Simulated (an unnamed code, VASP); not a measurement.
# One calculation of Li2Fe2W, two programs

```
Li Fe W
1.0
     3.68330    0.00000    0.00000
    -1.84165    3.18983    0.00000
     0.00000    0.00000    6.53898
Li Fe W
2 2 1
Cartesian
  1.8416 1.0633 2.4580
  0.0000 2.1266 4.0809
  1.8416 1.0633 4.7207
  0.0000 2.1266 1.8182
  0.0000 0.0000 0.0000
```

Change from the starting cell: species swapped into the SrAl2Si2 type (P-3m1, No. 164).

Alike in both runs: task single point; functional PBE; k mesh 6 × 6 × 4; occupations gaussian, width 0.1 eV; collinear spin.

|  | VASP | unnamed code |
| --- | --- | --- |
| version | VASP 6.6.1 | unnamed code |
| potentials or method | VASP PAW PBE potentials, release 64 (Li_sv, Fe, W_sv) | scalar-relativistic, plane waves, PAW |
| plane-wave cutoff (eV) | 520 | 420 |
| valence electrons in the cell | 36 | 52 |

|  | VASP | unnamed code | unnamed code less VASP |
| --- | --- | --- | --- |
| gap on the k mesh at the Fermi level (eV) | none | none | - |
| rms of the force components (eV/Å) | 1.245 | 1.239 | -0.0058 |
| net moment per atom (μB) | 0.78 | 0.79 | +0.006 |
| size of the moment on the site where the two differ most (μB) | 2.42 | 2.31 | -0.113 |

Site moments also hang on the region over which each program counts them. Atom by atom the forces differ by 0.007 eV/Å (rms over components). A gap of «none» marks a metal or a gap that the smearing closes. VASP's potentials hold 36 valence electrons a cell and the unnamed code's 52, so a difference there can come from the potentials and not from the codes.

Spin-orbit coupling is off throughout. Noted on VASP's run: the cutoff is under 1.25 times that of the potentials, so the pressure is a little rough.

Cost of the runs:

|  | VASP | unnamed code |
| --- | --- | --- |
| wall time | not given | 10 s |
| run on | 1 core | 1 thread |
| processor | Intel Xeon 8259CL | AMD EPYC 7B13 (Zen 3) |
| launch command | `mpirun -np 1 vasp_std > vasp.out` | `dft run input.yaml --threads 1 --pin off --max-ram 2560MiB --backend cpu --events-out ev --progress --plain --runs-dir out` |

Each time is that of a single run on a shared host, so it is rough. A time includes anything else that the run computed. The unnamed code was a development build.
